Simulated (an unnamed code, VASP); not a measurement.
## BaTiO3: VASP beside the unnamed code

Contents of INCAR:

```
SYSTEM = BaTiO3
ALGO = Normal
EDIFF = 1E-6
ENCUT = 520
GGA = PE
ISIF = 2
ISMEAR = -1
LASPH = .TRUE.
LCHARG = .FALSE.
LREAL = .FALSE.
LWAVE = .FALSE.
NBANDS = 28
NELM = 100
PREC = Accurate
SIGMA = 0.05
```

The input KPOINTS:

```
k-points
0
G
  8 8 8
  0 0 0
```

POSCAR

```
BaTiO3
1.0
    4.1036230000      0.0000000000      0.0000000000
    0.0000000000      2.9221615000      2.8458000000
    0.0000000000     -2.9221615000      2.8458000000
Ba Ti O
1 1 3
Direct
    0.0000000000      0.0000000000      0.0000000000
    0.5000000000      0.5079000000      0.5079000000
    0.0000000000      0.4921000000      0.4921000000
    0.5000000000      0.5025100000      0.9937100000
    0.5000000000      0.9937100000      0.5025100000
```

Input for the unnamed code:

```yaml
crystal:
  lattice:
    - [4.103623, 0.0, 0.0]
    - [0.0, 2.9221615, 2.8458]
    - [0.0, -2.9221615, 2.8458]
  atoms:
    - { symbol: Ba, position: [0.0, 0.0, 0.0] }
    - { symbol: Ti, position: [0.5, 0.5079, 0.5079] }
    - { symbol: O, position: [0.0, 0.4921, 0.4921] }
    - { symbol: O, position: [0.5, 0.50251, 0.99371] }
    - { symbol: O, position: [0.5, 0.99371, 0.50251] }
kpoints:
  mp_grid: { grid: [8, 8, 8] }
  band_path:
    path:
      - [0.0, 0.0, 0.0]
      - [0.0, 0.5, -0.5]
      - [0.0, 0.5128952089, -0.4871047911]
      - [0.0, 0.4871047911, 0.4871047911]
      - [0.0, 0.0, 0.0]
      - [0.5, 0.0, 0.0]
      - [0.5, 0.4871047911, 0.4871047911]
      - [0.5, 0.5128952089, -0.4871047911]
      - [0.5, 0.5, -0.5]
    npoints: 5
scf:
  occupations: { method: fermi_dirac, width: 0.05 }
hamiltonian:
  xc: pbe
  pseudopotentials: { kind: all_electron, lapw: { basis_error: 0.001 } }
output:
  forces: true
  stress: true
  eigenvalues: true
```

Change from the starting cell: equal xx and yy strain of +3 %.

Alike in both runs: task single point; functional PBE; k mesh 8 × 8 × 8; occupations fermi-dirac, width 0.05 eV; no spin polarisation.

```csv
,VASP,unnamed code
version,VASP 6.6.1,unnamed code
potentials or method,"VASP PAW PBE potentials, release 64 (Ba_sv, Ti_sv, O), cutoff 520 eV","all-electron LAPW, scalar-relativistic"
```

```tsv
	VASP	unnamed code	unnamed code less VASP
pressure (GPa)	-5.5	-6.9	-1.41
traceless stress, the component that is largest in VASP (GPa)	3.42	3.31	-0.106
rms of the force components (eV/Å)	0.140	0.146	+0.0064
```

Atom by atom the forces differ by 0.008 eV/Å (rms over components). The unnamed code ran all-electron here, and VASP with PAW potentials.

Neither program's run includes spin-orbit coupling.

Time and hardware:

|  | VASP | unnamed code |
| --- | --- | --- |
| wall time | not given | 226 s |
| run on | 1 core | 2 threads |
| processor | Intel Xeon Platinum 8259CL (Skylake/Cascade Lake) | Arm Neoverse V1 |
| launch command | `mpirun -np 1 vasp_std > vasp.out` | `dft run input.yaml --threads 2 --pin off --max-ram 6144MiB --backend cpu --events-out ev --progress --plain --runs-dir out` |

Each time is that of a single run on a host shared with other jobs, which can slow it. A time includes anything else that the run computed. The unnamed code was a development build.
